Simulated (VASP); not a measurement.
Here is a VASP 6.6.1 calculation.

POSCAR

```
CuO
1.0
    2.9359761050      0.0000000000      0.0000000000
    0.0398390851      2.9357502767      0.0000000000
    0.0178385202      0.0175831220      5.2778618209
Cu O
2 2
Direct
    0.0000000000      0.5000000000      0.0000000000
    0.5000000000      0.0000000000      0.5000000000
    0.9984239700      0.0016717800      0.7498871000
    0.0015760300      0.9983282200      0.2501129000
```

Contents of INCAR.step1:

```
SYSTEM = CuO
PREC = Accurate
ENCUT = 520
ISMEAR = -1
SIGMA = 0.05
LREAL = .False.
LASPH = .True.
NELM = 100
NBANDS = 25
GGA = PE
ALGO = Normal
EDIFF = 1E-4
LWAVE = .True.
LCHARG = .False.
```

INCAR.step2

```
SYSTEM = CuO
PREC = Accurate
ENCUT = 520
EDIFF = 1E-6
ISMEAR = -1
SIGMA = 0.05
LREAL = .False.
LASPH = .True.
NELM = 100
ALGO = Normal
ISIF = 2
LWAVE = .False.
LCHARG = .True.
METAGGA = R2SCAN
LMIXTAU = .True.
LELF = .True.
LVHAR = .True.
NBANDS = 25
ISTART = 1
```

File KPOINTS:

```
Automatic mesh
0
Gamma
  9 9 5
  0 0 0
```

Potentials or basis: VASP PAW PBE potentials, release 64 (Cu, O).

Command:

```sh
$ cat potpaw_PBE.64/Cu/POTCAR potpaw_PBE.64/O/POTCAR > POTCAR
$ cp INCAR.step1 INCAR
$ mpirun -np 1 vasp_std > vasp.out
$ cp INCAR.step2 INCAR
$ mpirun -np 1 vasp_std > vasp.out
```

(1) Estimate the band gap on the k mesh.

(2) What does it give for the pressure?

(3) What does it give for the largest force?

## Answers

(1) zero (bands 17 and 18 overlap by 0.89 eV).

(2) -8.6 GPa.

(3) 0.014 eV/Å.

Caveat: the stress differs along the axes, from -12 to -7 GPa; the PAW data sets were made with another functional, which shifts forces and pressure a little; semilocal functionals often make such compounds metallic where correlation or magnetic order opens a gap, which also shifts bond lengths.

Timing: the r2SCAN single point behind this (4 atoms in its input) took 4.5 min (wall time) on one MPI rank of Intel Xeon 6975P-C (Granite Rapids). The host was shared with other jobs, which can slow a run.
